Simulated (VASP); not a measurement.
P, 1 atom in the cell. Symmetry: Im-3m, No. 229, cubic system. Conventional cell: a = 2.483 Å, b = 2.483 Å, c = 2.483 Å, α = 90.00°, β = 90.00°, γ = 90.00°. Within 2.8 Å of P (site symmetry m-3m) lie 14 P at 2.15 to 2.48 Å. This isn't the form of P at room conditions, which is orthorhombic.

| Quantity | Value |
| --- | --- |
| Program | VASP 6.6.1 |
| Task | relaxation of cell and atoms |
| Functional | PBEsol |
| Dispersion | D3(BJ) |
| Potentials or basis | VASP PAW PBE potentials, release 64 (P) |
| Cutoff | 500 eV |
| k mesh | 24 × 24 × 24 |
| Occupations | gaussian, width 0.1 eV |
| Spin | no spin polarisation |
| Target pressure | 200 GPa |
| Dipole correction | no |
| Further INCAR settings | ALGO = Normal; EDIFF = 1e-07; IBRION = 2; EDIFFG = -0.003; NSW = 50; ISIF = 3 |

Potentials or basis: VASP PAW PBE potentials, release 64 (P).

Run with:

```sh
$ cat potpaw_PBE.64/P/POTCAR > POTCAR
$ mpirun -np 1 vasp_std > vasp.out
```

Hardware: 1 thread of Intel(R) Xeon(R) Processor (Emerald Rapids), on a shared host.

Task: Estimate the wall time of this run.

Result: Wall time 18 s on 1 thread of Intel(R) Xeon(R) Processor (Emerald Rapids) (shared host), peak memory 0.13 GiB. Counts: scf iterations 29, k points 413, ion steps 4.
